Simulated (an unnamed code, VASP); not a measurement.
As in VASP and in the unnamed code

The input INCAR:

```
SYSTEM = As
  PREC = Accurate
  ENCUT = 520
  EDIFF = 1E-6
  ISMEAR = -1
  SIGMA = 0.1
  LREAL = .False.
  LASPH = .True.
  NELM = 60
  ALGO = Normal
  ISIF = 2
  LWAVE = .False.
  LCHARG = .False.
  GGA = CA
  NBANDS = 14
```

The input KPOINTS:

```
regular mesh
0
Gamma
  9 9 13
  0 0 0
```

The input POSCAR:

```
As
1.0
    4.5535818373      0.0000000000      0.0000000000
   -2.2767909187      3.9435175493      0.0000000000
    0.0000000000      0.0000000000      2.6500773780
As
3
Direct
    1.0000000000      1.0000000000      0.0000000000
    0.3333333333      0.6666666667      0.5000000000
    0.6666666667      0.3333333333      0.5000000000
```

Input for the unnamed code:

```yaml
crystal:
  lattice:
    - [4.5535818373, 0.0, 0.0]
    - [-2.2767909187, 3.9435175493, 0.0]
    - [0.0, 0.0, 2.650077378]
  atoms:
    - { symbol: As, position: [1.0, 1.0, 0.0] }
    - { symbol: As, position: [0.3333333333, 0.6666666667, 0.5] }
    - { symbol: As, position: [0.6666666667, 0.3333333333, 0.5] }
hamiltonian:
  xc: lda
  pseudopotentials:
    kind: paw
    paw:
      As: "pseudopotentials/As.paw"
basis:
  ecutwfc: 420
  fft_grid_basis: typed
kpoints:
  mp_grid: { grid: [9, 9, 13], shift: [0, 0, 0] }
magnetization:
  spin_polarized: false
scf:
  occupations: { method: fermi_dirac, width: 0.1 }
  lower_state_search: "off"
output:
  stress: true
```

Alike in both runs: task single point; functional LDA; k mesh 9 × 9 × 13; occupations fermi-dirac, width 0.1 eV; no spin polarisation.

```csv
,VASP,unnamed code
version,VASP 6.6.1,unnamed code
potentials or method,"VASP PAW LDA potentials, release 64 (As), cutoff 520 eV","plane waves (420 eV) with PAW, scalar-relativistic"
valence electrons in the cell,15,45
```

```tsv
	VASP	unnamed code	unnamed code less VASP
pressure (GPa)	17.0	16.3	-0.66
traceless stress, the component that is largest in VASP (GPa)	4.43	4.38	-0.058
```

LDA's correlation is that of Perdew and Zunger in VASP and of Perdew and Wang (1992) in the unnamed code. VASP's potentials hold 15 valence electrons a cell and the unnamed code's 45, so a difference there can come from the potentials and not from the codes.

Cost of the runs:

- unnamed code: 3.1 s of wall time on 2 threads of an Intel Xeon Platinum 8488C (Sapphire Rapids).

Each run was timed once on a host shared with other jobs, which can slow it. A run may also have computed things that aren't shown. The unnamed code was a development build.
